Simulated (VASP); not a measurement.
# Si17N24 (a cell with a defect) in VASP: further runs

Runs on Si17N24 (a cell with a defect). Level: PBE. Tasks: single point.

Program: VASP 6.6.1. These are calculated values, not measurements. Logs are shortened: lines on timing, memory, paths and dates and some standing lists are left out, and cuts for length are marked.

## 1. The cell of the first run

The cell holds a defect, 41 atoms: a = 7.663 Å, b = 7.663 Å, c = 8.778 Å, α = 90.00°, β = 90.00°, γ = 120.00°.

## 2. Single point, PBE, collinear spin

Input file INCAR:

```
SYSTEM = Si17N24
ALGO = Normal ; EDIFF = 1E-6
ENCUT = 520 ; GGA = PE
GGA_COMPAT = .FALSE. ; ISIF = 2
ISMEAR = -1 ; ISPIN = 2
LASPH = .TRUE. ; LCHARG = .FALSE.
LORBIT = 11 ; LREAL = Auto
LWAVE = .FALSE. ; MAGMOM = 0 0 0 0 0 0 0 0 0 0 0 0 0 0 0 0 0 0.02 0 0 0 0 0.09 0 0 0.01 0.24 0 0.1 0 0.1 0.11 0 0 0 0 0 0 0.01 0 0
NBANDS = 124 ; NELECT = 191.0
NELM = 200 ; NUPDOWN = 1.0
PREC = Accurate ; SIGMA = 0.01
```

Input file KPOINTS:

```
Automatic mesh
0
Gamma
  1 1 1
  0.25 0.25 0.25
```

Input file POSCAR:

```
Si17N24
1.0
    7.6633883300      0.0000000000      0.0000000000
   -3.8316941700      6.6366889800      0.0000000000
    0.0000000000      0.0000000000      8.7784169900
Si N
17 24
Direct
    0.2308787500      0.8302933883      0.2560661557
    0.4005118213      0.2294579413      0.0888384330
    0.8224279306      0.5898134197      0.0841550558
    0.1789188675      0.4028737075      0.2478983074
    0.5865651377      0.7604710914      0.2504292514
    0.7641346813      0.1728649308      0.0846234809
    0.2318067595      0.8305599604      0.5779094575
    0.8243901889      0.5919122046      0.4176216555
    0.1801931760      0.4022409399      0.5847727556
    0.5868037655      0.7604799180      0.5836732216
    0.7671680994      0.1709652529      0.4172965221
    0.2316209035      0.8248229953      0.9170037893
    0.4017767159      0.2297741709      0.7453390583
    0.8230944136      0.5902977323      0.7502504150
    0.1728518358      0.3995170903      0.9167078108
    0.5909291249      0.7656993819      0.9169898732
    0.7649245168      0.1731493533      0.7492148403
    0.3293802430      0.6664083054      0.2472756666
    0.6630752127      0.3302567367      0.0810011668
    0.9668068023      0.6751125440      0.2468193152
    0.2999626982      0.9670870343      0.0830171998
    0.6704607284      0.7007100342      0.0819253212
    0.3354887001      0.3169284684      0.2348035968
    0.0240113355      0.3327949670      0.0813383650
    0.7013206030      0.0245356763      0.2487810246
    0.3297584430      0.6658624310      0.5864478166
    0.6979518992      0.3423863662      0.4188304091
    0.9677044998      0.6766624249      0.5877576572
    0.2951699030      0.9604133529      0.4168812867
    0.6714688196      0.7026655356      0.4170704110
    0.3362547296      0.3149059364      0.5980590025
    0.0345993018      0.3212909209      0.4163273430
    0.7015210017      0.0242954137      0.5853034336
    0.3309458378      0.6626327437      0.9171124544
    0.6641815612      0.3307349344      0.7538794292
    0.9675474927      0.6693149731      0.9172453312
    0.3012332615      0.9671799742      0.7511618616
    0.6701484709      0.7000897931      0.7522804199
    0.3249656876      0.2908262121      0.9167478768
    0.0250792519      0.3322701029      0.7513900696
    0.6979322365      0.0271741371      0.9168707701
```

Potentials or basis: VASP PAW PBE potentials, release 64 (Si, N).

Run with:

```bash
$ cat potpaw_PBE.64/Si/POTCAR potpaw_PBE.64/N/POTCAR > POTCAR
$ mpirun -np 1 vasp_std > vasp.out
```

OUTCAR:

```text
SYSTEM = Si17N24
   EDIFF = 1E-6
   ENCUT = 520
   GGA = PE
   ISIF = 2
   ISMEAR = -1
   ISPIN = 2
   LASPH = .TRUE.
   LORBIT = 11
   LREAL = Auto
   NELECT = 191.0
   NELM = 200
   NUPDOWN = 1.0
   PREC = Accurate

 ion  position               nearest neighbor table
   1  0.231  0.830  0.256-  29 1.65  18 1.76  20 1.76  21 1.77   7 2.83  12 2.98   5 3.03   2 3.04
                             8 3.06   4 3.10   3 3.11
   2  0.401  0.229  0.089-  23 1.64  21 1.76  19 1.76  39 1.76   4 2.98  13 3.02   3 3.03   6 3.03
                             1 3.04  15 3.05  12 3.09
   3  0.822  0.590  0.084-  20 1.72  19 1.74  22 1.75  36 1.75   8 2.93  14 2.93   6 3.00   2 3.03
                             5 3.08  16 3.08  12 3.10   1 3.11
   4  0.179  0.403  0.248-  23 1.64  18 1.75  32 1.76  24 1.79  15 2.91   5 2.95   9 2.96   2 2.98
                             1 3.10   6 3.11  11 3.12
   5  0.587  0.760  0.250-  18 1.73  30 1.75  25 1.76  22 1.76  10 2.93  16 2.93   4 2.95   1 3.03
                             3 3.08   8 3.08  11 3.10   6 3.11
   6  0.764  0.173  0.085-  19 1.73  24 1.74  25 1.75  41 1.76  11 2.92  17 2.94   3 3.00   2 3.03
                            16 3.09  15 3.09   5 3.11   4 3.11
   7  0.232  0.831  0.578-  29 1.66  28 1.76  26 1.76  37 1.77   1 2.83  12 2.98  10 3.03  13 3.04
                             8 3.06   9 3.10  14 3.12
   8  0.824  0.592  0.418-  27 1.66  30 1.76  28 1.77  20 1.77  14 2.92   3 2.93  11 3.03   1 3.06
                             7 3.06  10 3.08   5 3.08
   9  0.180  0.402  0.585-  31 1.64  26 1.75  32 1.77  40 1.79  15 2.91  10 2.95   4 2.96  13 2.98
[... 27 lines left out ...]
  28  0.968  0.677  0.588-  14 1.72   7 1.76   8 1.77
  29  0.295  0.960  0.417-   1 1.65   7 1.66
  30  0.671  0.703  0.417-  10 1.74   5 1.75   8 1.76
  31  0.336  0.315  0.598-  13 1.64   9 1.64
  32  0.035  0.321  0.416-   4 1.76   9 1.77  11 1.78
  33  0.702  0.024  0.585-  17 1.75  10 1.76  11 1.77
  34  0.331  0.663  0.917-  16 1.74  12 1.75  15 1.76
  35  0.664  0.331  0.754-  17 1.73  14 1.74  13 1.76
  36  0.968  0.669  0.917-  14 1.75   3 1.75  12 1.76
  37  0.301  0.967  0.751-  12 1.74  13 1.76   7 1.77
  38  0.670  0.700  0.752-  16 1.74  14 1.75  10 1.76
  39  0.325  0.291  0.917-  15 1.74  13 1.76   2 1.76
  40  0.025  0.332  0.751-  17 1.74  15 1.75   9 1.79
  41  0.698  0.027  0.917-  16 1.74   6 1.76  17 1.76

  LATTYP: Found a hexagonal cell.
 ALAT       =     7.6633883300
 C/A-ratio  =     1.1455007383

  Lattice vectors:

 A1 = (   7.6633883300,   0.0000000000,   0.0000000000)
 A2 = (  -3.8316941700,   6.6366889800,   0.0000000000)
 A3 = (   0.0000000000,   0.0000000000,   8.7784169900)

Analysis of symmetry for initial positions (statically):
=====================================================================
 Subroutine PRICEL returns:
 Original cell was already a primitive cell.

 Routine SETGRP: Setting up the symmetry group for a
 hexagonal supercell.

 Subroutine GETGRP returns: Found  1 space group operations
 (whereof  1 operations were pure point group operations)
 out of a pool of 24 trial point group operations.

The static configuration has the point symmetry C_1 .

Analysis of symmetry for dynamics (positions and initial velocities):
=====================================================================
 Subroutine PRICEL returns:
 Original cell was already a primitive cell.

 Routine SETGRP: Setting up the symmetry group for a
 hexagonal supercell.

 Subroutine GETGRP returns: Found  1 space group operations
 (whereof  1 operations were pure point group operations)
 out of a pool of 24 trial point group operations.

The dynamic configuration has the point symmetry C_1 .

Analysis of structural, dynamic, and magnetic symmetry:
=====================================================================
 Subroutine PRICEL returns:
 Original cell was already a primitive cell.

 Routine SETGRP: Setting up the symmetry group for a
 hexagonal supercell.

 Subroutine GETGRP returns: Found  1 space group operations
 (whereof  1 operations were pure point group operations)
 out of a pool of 24 trial point group operations.

The overall configuration has the point symmetry C_1 .
[... 141 lines left out ...]
   number of dos      NEDOS =    301   number of ions     NIONS =     41
   total plane-waves  NPLWV = 252000
   dimension x,y,z NGX =    60 NGY =   60 NGZ =   70
   dimension x,y,z NGXF=   120 NGYF=  120 NGZF=  140
   ions per type =              17  24
   NGX,Y,Z   is equivalent  to a cutoff of  13.02, 13.02, 13.26 a.u.
   NGXF,Y,Z  is equivalent  to a cutoff of  26.03, 26.03, 26.51 a.u.
 SYSTEM =  Si17N24
   PREC   = accura    normal or accurate (medium, high low for compatibility)
   ISTART =      0    job   : 0-new  1-cont  2-samecut
   ICHARG =      2    charge: 1-file 2-atom 10-const
   ISPIN  =      2    spin polarized calculation?
   LNONCOLLINEAR =      F non collinear calculations
   LSORBIT =      F    spin-orbit coupling
   LASPH  =      T    aspherical Exc in radial PAW
   ENCUT  =  520.0 eV  38.22 Ry    6.18 a.u.  14.25 14.25 16.32*2*pi/ulx,y,z
   NELM   =    200;   NELMIN=  2; NELMDL= -5     # of ELM steps
   EDIFF  = 0.1E-05   stopping-criterion for ELM
   LREAL  =      T    real-space projection
   EDIFFG = 0.1E-04   stopping-criterion for IOM
   NSW    =      0    number of steps for IOM
   IBRION =     -1    ionic relax: 0-MD 1-quasi-New 2-CG
   NFREE  =      0    steps in history (QN), initial steepest desc. (CG)
   ISIF   =      2    stress and relaxation
   ISYM   =      2    0-nonsym 1-usesym 2-fastsym
   POTIM  = 0.5000    time-step for ionic-motion
   TEBEG  =    0.0;   TEEND  =   0.0 temperature during run
   PSTRESS=    0.0 pullay stress
   NELECT =     191.0000    total number of electrons
   NUPDOWN=       1.0000    fix difference up-down
   EMIN   =  10.00;   EMAX   =-10.00  energy-range for DOS
   EFERMI =   0.00;   METHOD = LEGACY
   ISMEAR =    -1;   SIGMA  =   0.01  broadening in eV -4-tet -1-fermi 0-gaus
   EFERMI_NEDOS =   21; number of points for ismear=-14 and -15
   IALGO  =     38    algorithm
   IMIX   =      4    mixing-type and parameters
     AMIX     =   0.40;   BMIX     =  1.00
     AMIX_MAG =   1.60;   BMIX_MAG =  1.00
  volume/ion in A,a.u.               =      10.89        73.49
  Fermi-wavevector in a.u.,A,eV,Ry     =   1.233549  2.331070 20.703216  1.521643
  Thomas-Fermi vector in A             =   2.368275
   LORBIT       =     11    0 simple, 1 ext, 2 COOP (PROOUT), +10 PAW based schemes
   GGA     = PE    functional components
   LHFCALC =     F    Hartree Fock is set to
   AEXX    =    0.0000 exact exchange contribution
   IVDW    =     0    specifies the selected vdW correction
   LEPSILON=     F    determine dielectric tensor
   LRPA    =     F    only Hartree local field effects (RPA)
 spin polarized calculation
  energy-cutoff  :      520.00
  volume of cell :      446.47
 maximum number of plane-waves:     12026
 NGX is ok and might be reduce to    60
   NGX = 29   NGY = 29   NGZ = 33

 number of electron     190.9999986 magnetization       1.0000162

 Free energy of the ion-electron system (eV)
  ---------------------------------------------------
  ext. energy  EPLUGINS =         0.00000000
  ---------------------------------------------------
  free energy    TOTEN  =      -308.61127308 eV

  energy without entropy =     -308.61127038  energy(sigma->0) =     -308.61127173

 E-fermi :   6.4225     XC(G=0): -10.6486

 val. band max:        6.3194443323   @ k =   0.2500   0.2500   0.2500
 cond. band min:       6.5214156912   @ k =  -0.2500   0.5000   0.2500
 fundamental gap:      0.2019713588
 Fermi energy:         6.5307091286

 spin component 1

 k-point     1 :       0.2500    0.2500    0.2500
  band No.  band energies     occupation
      1     -11.7372      1.00000
      2     -11.2946      1.00000
      3     -11.0811      1.00000
      4     -10.9612      1.00000
      5     -10.6361      1.00000
      6     -10.2516      1.00000
[... 649 lines left out ...]
    106      11.8353      0.00000
    107      11.9648      0.00000
 Fermi energy:         6.4224567446

 spin component 2

 k-point     1 :       0.2500    0.2500    0.2500
  band No.  band energies     occupation
      1     -11.7299      1.00000
      2     -11.2844      1.00000
      3     -11.0690      1.00000
      4     -10.9465      1.00000
      5     -10.6091      1.00000
      6     -10.2257      1.00000
[... 649 lines left out ...]
    106      11.8472      0.00000
    107      11.9730      0.00000
 [bands above 107 left out]

------------------------ aborting loop because EDIFF is reached ----------------------------------------

  FORCE on cell =-STRESS in cart. coord.  units (eV):
  Direction    XX          YY          ZZ          XY          YZ          ZX
  --------------------------------------------------------------------------------------
  -------------------------------------------------------------------------------------
  Total       38.8785684     35.5711733     33.2702962     -2.6380536      0.0699379     -0.0112821
  in kB      139.5186746    127.6498379    119.3929667     -9.4668544      0.2509773     -0.0404867
  external PRESSURE =     128.8538264 kB  Pullay stress =       0.0000000 kB

 VOLUME and BASIS-vectors are now :
 -----------------------------------------------------------------------------
  energy-cutoff  :      520.00
  volume of cell :      446.47
      direct lattice vectors                 reciprocal lattice vectors
     7.663388330  0.000000000  0.000000000     0.130490582  0.075338772  0.000000000
    -3.831694170  6.636688980  0.000000000     0.000000000  0.150677545  0.000000000
     0.000000000  0.000000000  8.778416990     0.000000000  0.000000000  0.113915755

 POSITION                                       TOTAL-FORCE (eV/Angst)
 -----------------------------------------------------------------------------------
     -1.41212      5.51040      2.24786         0.004370     -0.022539      0.068408
      2.19006      1.52284      0.77986        -0.066333      0.117482      0.026762
      4.04260      3.91441      0.73875        -0.001899     -0.031213     -0.027557
     -0.17256      2.67375      2.17615         0.002267      0.071177      0.005978
      1.58118      5.04701      2.19837        -0.016191     -0.106687     -0.015290
      5.19350      1.14725      0.74286         0.092825      0.105325     -0.021627
[... 33 lines left out ...]
     -1.08097      2.20517      6.59602        -0.126747     -0.101871     -0.008744
      5.24440      0.18035      8.04867        -0.036615      0.066108      0.006265
 -----------------------------------------------------------------------------------
    total drift:                                0.008838      0.002266     -0.006749

  FREE ENERGIE OF THE ION-ELECTRON SYSTEM (eV)
  ---------------------------------------------------
  free  energy   TOTEN  =      -308.6112730782 eV

  energy  without entropy=     -308.6112703784  energy(sigma->0) =     -308.61127173

 total charge

# of ion       s       p       d       tot
------------------------------------------
    1        0.684   0.997   0.000   1.681
    2        0.687   1.010   0.000   1.697
    3        0.681   0.983   0.000   1.664
    4        0.686   1.002   0.000   1.688
    5        0.678   0.969   0.000   1.647
    6        0.680   0.979   0.000   1.658
[... 33 lines left out ...]
   40        1.224   2.711   0.000   3.935
   41        1.222   2.719   0.000   3.941
--------------------------------------------------
tot         41.081  81.759   0.000 122.840

 magnetization (x)

# of ion       s       p       d       tot
------------------------------------------
    1       -0.000  -0.000   0.000  -0.000
    2       -0.000   0.001   0.000   0.000
    3        0.000   0.000   0.000   0.000
    4       -0.000  -0.001   0.000  -0.001
    5       -0.000   0.000   0.000   0.000
    6        0.000   0.000   0.000   0.000
[... 33 lines left out ...]
   40        0.000   0.003   0.000   0.003
   41        0.000   0.000   0.000   0.000
--------------------------------------------------
tot          0.034   0.670   0.000   0.704
```

It took 50 min on 1 thread of Oxide Virtual Turin-like, shared host; peak memory 0.94 GiB.

Results:

```yaml
Free_energy: -308.6113 eV
Largest_force: 0.180 eV/Å
Net_moment: 1.00 μB per cell
Site_moments: Si -0.00, +0.00 (each value once); N +0.01, +0.00, +0.10, -0.00, +0.26, +0.08 (each value once) μB
Valence_electrons_inside_the_program's_atomic_spheres: Si 1.68, 1.70, 1.66, 1.69, 1.65, 1.67 (each value once); N 3.96, 3.94, 3.95, 3.91, 3.88 (each value once)
```

Forces on the atoms (eV/Å):
```
Si   0.004 -0.023  0.068
Si  -0.066  0.117  0.027
Si  -0.002 -0.031 -0.028
Si   0.002  0.071  0.006
Si  -0.016 -0.107 -0.015
Si   0.093  0.105 -0.022
Si  -0.016 -0.019 -0.062
Si   0.009  0.118 -0.046
Si   0.044 -0.009 -0.003
Si   0.020 -0.113  0.026
Si   0.164 -0.054 -0.048
Si  -0.083 -0.077  0.019
Si  -0.101  0.065 -0.067
Si  -0.010 -0.038  0.031
Si  -0.002  0.027 -0.022
Si   0.031 -0.087  0.012
Si   0.107  0.098  0.023
N   -0.056 -0.028 -0.031
N    0.059  0.017  0.025
N    0.031  0.034  0.146
N    0.028 -0.099 -0.033
N   -0.008  0.005 -0.012
N    0.127 -0.058 -0.113
N   -0.094 -0.106  0.046
N   -0.029  0.106  0.022
N   -0.083 -0.018  0.026
N   -0.070  0.034 -0.034
N    0.023 -0.002 -0.137
N    0.055  0.008  0.022
N    0.008 -0.002 -0.004
N   -0.039  0.047  0.116
N   -0.126 -0.080  0.076
N   -0.025  0.106 -0.001
N   -0.018 -0.009 -0.011
N    0.060  0.012 -0.022
N    0.076  0.097 -0.003
N    0.022 -0.097  0.019
N   -0.014  0.027 -0.009
N    0.057 -0.006  0.017
N   -0.127 -0.102 -0.009
N   -0.037  0.066  0.006
```

Caveat: the k points lie up to 0.47 Å⁻¹ apart; the cell carries a net charge on a neutralising background, which shifts energy and pressure; the cell is charged against a uniform background, so pressure and absolute levels hang on convention; the total moment is fixed, so each spin has its own Fermi level and the state may be an excited one.

(Continued in part 2 of 2.)
